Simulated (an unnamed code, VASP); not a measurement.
**One calculation of Cu, two programs**

The input INCAR:

```
SYSTEM = Cu
  ALGO = Normal
  EDIFF = 1E-6
  ENCUT = 520
  ISIF = 2
  ISMEAR = -1
  LASPH = .TRUE.
  LCHARG = .FALSE.
  LREAL = .FALSE.
  LWAVE = .FALSE.
  NBANDS = 12
  NELM = 60
  PREC = Accurate
  SIGMA = 0.1
```

File KPOINTS:

```
k-points
0
G
  9 9 9
  0 0 0
```

The input POSCAR:

```
Cu
1.0
    0.0000000000      1.7588202533      1.7588202533
    1.7588202533      0.0000000000      1.7588202533
    1.7588202533      1.7588202533      0.0000000000
Cu
1
Direct
    0.0000000000      0.0000000000      0.0000000000
```

Input for the unnamed code:

```yaml
crystal:
  lattice:
    - [0.0, 1.7588202533, 1.7588202533]
    - [1.7588202533, 0.0, 1.7588202533]
    - [1.7588202533, 1.7588202533, 0.0]
  atoms:
    - { symbol: Cu, position: [0.0, 0.0, 0.0] }
hamiltonian:
  xc: lda
  pseudopotentials:
    kind: paw
    paw:
      Cu: "pseudopotentials/Cu.paw"
basis:
  ecutwfc: 420
  fft_grid_basis: typed
kpoints:
  mp_grid: { grid: [9, 9, 9], shift: [0, 0, 0] }
magnetization:
  spin_polarized: false
scf:
  occupations: { method: fermi_dirac, width: 0.1 }
  lower_state_search: "off"
output:
  stress: true
  write_density: true
  write_potential: true
  elf: true
  volumetric_format: npy
```

Alike in both runs: task single point; functional LDA; k mesh 9 × 9 × 9; occupations fermi-dirac, width 0.1 eV; no spin polarisation.

|  | VASP | unnamed code |
| --- | --- | --- |
| version | VASP 6.6.1 | unnamed code |
| potentials or method | VASP PAW LDA potentials, release 64 (Cu), cutoff 520 eV | plane waves (420 eV) with PAW, scalar-relativistic |
| valence electrons in the cell | 11 | 19 |

The unnamed code gave:

```
pressure (GPa) : 0.1
```

Task: Which values does VASP return?

Result: Pressure (GPa): 0.9.

LDA's correlation is that of Perdew and Zunger in VASP and of Perdew and Wang (1992) in the unnamed code. VASP's potentials hold 11 valence electrons a cell and the unnamed code's 19, so a difference there can come from the potentials and not from the codes.

Cost of the runs:

|  | unnamed code | VASP |
| --- | --- | --- |
| wall time | 0.77 s | not given |
| run on | 2 threads | 1 core |
| processor | Arm Neoverse N1 | AMD EPYC 7R13 (Zen 3) |
| launch command | `dft run input.yaml --threads 2 --pin off --max-ram 5120MiB --backend cpu --events-out ev --progress --plain --runs-dir out` | `mpirun -np 1 vasp_std > vasp.out` |

Each run was timed once on a shared host, so it is rough. A run may also have computed things that aren't shown. The unnamed code was a development build.
